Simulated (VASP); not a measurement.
Li4ScIn2, 7 atoms in the cell. The structure is trigonal, space group R3m (No. 160). The conventional cell has a = 4.786 Å, b = 4.786 Å, c = 20.265 Å, α = 90.00°, β = 90.00°, γ = 120.00°. In (site symmetry 3m) has 10 Li at 2.85 to 3.44 Å and 1 In at 2.88 Å and 3 Sc at 2.94 Å within 3.8 Å. Within 3.8 Å of In (site symmetry 3m) lie 1 Sc at 2.86 Å and 1 In at 2.88 Å and 12 Li at 2.89 to 3.37 Å. Within 3.8 Å of Sc (site symmetry 3m) lie 4 In at 2.86 to 2.94 Å and 10 Li at 2.95 to 3.39 Å. Li (site symmetry 3m) has 5 Li at 2.68 to 2.99 Å and 3 Sc at 2.95 Å and 6 In at 3.31 to 3.44 Å within 3.5 Å. Within 3.8 Å of Li (site symmetry 3m) lie 6 In at 2.92 to 3.37 Å and 5 Li at 2.96 to 2.99 Å and 3 Sc at 3.39 Å. Li (site symmetry 3m) has 7 Li at 2.68 to 3.34 Å and 6 In at 2.89 to 3.43 Å and 1 Sc at 3.05 Å within 3.5 Å. Within 3.8 Å of Li (site symmetry 3m) lie 4 In at 2.85 to 2.95 Å and 7 Li at 2.88 to 3.34 Å and 3 Sc at 3.32 Å. 

| Property | Result |
| --- | --- |
| Program | VASP 6.6.1 |
| Task | single point |
| Functional | PBEsol |
| Potentials or basis | VASP PAW PBE potentials, release 64 (In_d, Sc_sv, Li_sv) |
| Cutoff | 520 eV |
| k mesh | 5 × 5 × 5 |
| Occupations | fermi-dirac, width 0.0657 eV |
| Spin | no spin polarisation |
| Dipole correction | no |
| Further INCAR settings | ALGO = Normal; EDIFF = 1e-06; NBANDS = 34 |

Potentials or basis: VASP PAW PBE potentials, release 64 (In_d, Sc_sv, Li_sv).

Launch:

```console
$ cat potpaw_PBE.64/In_d/POTCAR potpaw_PBE.64/Sc_sv/POTCAR potpaw_PBE.64/Li_sv/POTCAR > POTCAR
$ mpirun -np 1 vasp_std > vasp.out
```

Hardware: 1 thread of Intel Xeon 8481C (shared host).

**Question.** How long does it take, and how much memory?

**Answer.** Run time: 120 s on 1 thread of Intel Xeon 8481C, with other jobs on the host, peak memory 0.29 GiB. Counts: scf iterations 15, k points 19.
